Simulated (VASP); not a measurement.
SnO, a slab with vacuum:

```
CELL_PARAMETERS angstrom
3.30224 0.00000 0.00000
-1.65112 2.85983 0.00000
0.00000 0.00000 25.80296
ATOMIC_POSITIONS crystal
Sn 0.33333 0.66667 0.29849
O 0.66667 0.33333 0.33709
```

Base run:

| Quantity | Value |
| --- | --- |
| Program | VASP 6.6.1 |
| Functional | r2SCAN |
| Potentials or basis | VASP PAW PBE potentials, release 64 (Sn_d, O) |
| Cutoff | 580 eV |
| k mesh | 12 × 12 × 1 |
| Occupations | gaussian, width 0.01 eV |
| Spin | no spin polarisation |

Its results: band gap on the k mesh 1.85 eV (least direct gap 2.34 eV); largest force 0.107 eV/Å.

Q: The run is repeated on the same cell with these changes: functional from r2SCAN to PBE; cutoff from 580 eV to 520 eV; further incar settings from ALGO = Normal; EDIFF = 1e-06; NBANDS = 17 to ALGO = Normal; EDIFF = 1e-06; NBANDS = 17; NELMDL = -8. What comes out?

A: Band gap on the k mesh 1.60 eV (least direct gap 2.08 eV); largest force 0.492 eV/Å.

Caveats: spin-orbit coupling is left out, which moves the levels of the heavy elements; the PAW data sets were made with another functional, which shifts forces and pressure a little (at least some runs).

A k mesh can miss the band edges.

Wall times with 2 atoms in the input: PBE single point, 2.3 min; r2SCAN single point, 9.1 min. They ran on one MPI rank of Intel Xeon Platinum 8375C (Ice Lake). Launch command: `mpirun -np 1 vasp_std > vasp.out`. This isn't a like-for-like benchmark. The hosts were shared with other jobs, which can slow a run.
